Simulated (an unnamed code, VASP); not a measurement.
**One calculation of Al3Ru2, two programs**

POSCAR

```
Al3Ru2
1.0
   -1.5389008750      1.5389008750      7.1431020300
    1.5389008750     -1.5389008750      7.1431020300
    1.5389008750      1.5389008750     -7.1431020300
Al Ru
3 2
Direct
    0.0000000000      0.0000000000      0.0000000000
    0.8061846200      0.8061846200      0.0000000000
    0.1938153800      0.1938153800      0.0000000000
    0.6058685700      0.6058685700      0.0000000000
    0.3941314300      0.3941314300      0.0000000000
```

Contents of INCAR.step1:

```
ALGO = Normal
EDIFF = 1E-4
ENCUT = 520
GGA = PE
ISMEAR = 0
LASPH = T
LCHARG = F
LREAL = F
LWAVE = T
NBANDS = 26
NELM = 60
PREC = Accurate
SIGMA = 0.3
```

Contents of INCAR.step2:

```
ALGO = Normal
EDIFF = 1E-6
ENCUT = 520
ISIF = 2
ISMEAR = 0
ISTART = 1
LASPH = T
LCHARG = F
LMIXTAU = T
LREAL = F
LWAVE = F
METAGGA = R2SCAN
NBANDS = 26
NELM = 60
PREC = Accurate
SIGMA = 0.3
```

The input KPOINTS:

```
k-points
0
Gamma
  16 16 16
```

Input for the unnamed code:

```yaml
crystal:
  lattice:
    - [-1.538900875, 1.538900875, 7.14310203]
    - [1.538900875, -1.538900875, 7.14310203]
    - [1.538900875, 1.538900875, -7.14310203]
  atoms:
    - { symbol: Al, position: [0.0, 0.0, 0.0] }
    - { symbol: Al, position: [0.80618462, 0.80618462, 0.0] }
    - { symbol: Al, position: [0.19381538, 0.19381538, 0.0] }
    - { symbol: Ru, position: [0.60586857, 0.60586857, 0.0] }
    - { symbol: Ru, position: [0.39413143, 0.39413143, 0.0] }
basis:
  ecutwfc: 500
kpoints:
  mp_grid: { grid: [16, 16, 16] }
hamiltonian:
  xc: r2scan
scf:
  occupations: { method: gaussian, width: 0.3 }
output:
  forces: true
  stress: true
  eigenvalues: true
```

Alike in both runs: task single point; functional r2SCAN; k mesh 16 × 16 × 16; occupations gaussian, width 0.3 eV; no spin polarisation.

```csv
,VASP,unnamed code
version,VASP 6.6.1,unnamed code
potentials or method,"VASP PAW PBE potentials, release 64 (Al, Ru_pv)","scalar-relativistic, plane waves, PAW"
plane-wave cutoff (eV),520,500
valence electrons in the cell,37,41
```

|  | VASP | unnamed code | unnamed code less VASP |
| --- | --- | --- | --- |
| gap on the k mesh at the Fermi level (eV) | none | none | - |
| pressure (GPa) | -0.2 | -0.1 | +0.02 |
| traceless stress, the component that is largest in VASP (GPa) | 0.04 | 0.10 | +0.065 |
| rms of the force components (eV/Å) | 0.018 | 0.011 | -0.0070 |

VASP's potentials were made for PBE, not for r2SCAN. Atom by atom the forces differ by 0.008 eV/Å (rms over components). A gap of «none» marks a metal or a gap that the smearing closes. VASP's potentials hold 37 valence electrons a cell and the unnamed code's 41, so a difference there can come from the potentials and not from the codes.

How long it took:

|  | unnamed code | VASP |
| --- | --- | --- |
| wall time | 35 s | not given |
| run on | 1 thread | 1 core |
| processor | Intel Xeon 6975P-C (Granite Rapids) | Intel Xeon 6975P-C (Granite Rapids) |
| launch command | `dft run input.yaml --threads 1 --pin off --max-ram 2560MiB --backend cpu --events-out ev --progress --plain --runs-dir out` | `mpirun -np 1 vasp_std > vasp.out` |

Each time is that of a single run on a shared host, so it is rough. A time includes anything else that the run computed. The unnamed code was a development build. These times show the scale of the cost.
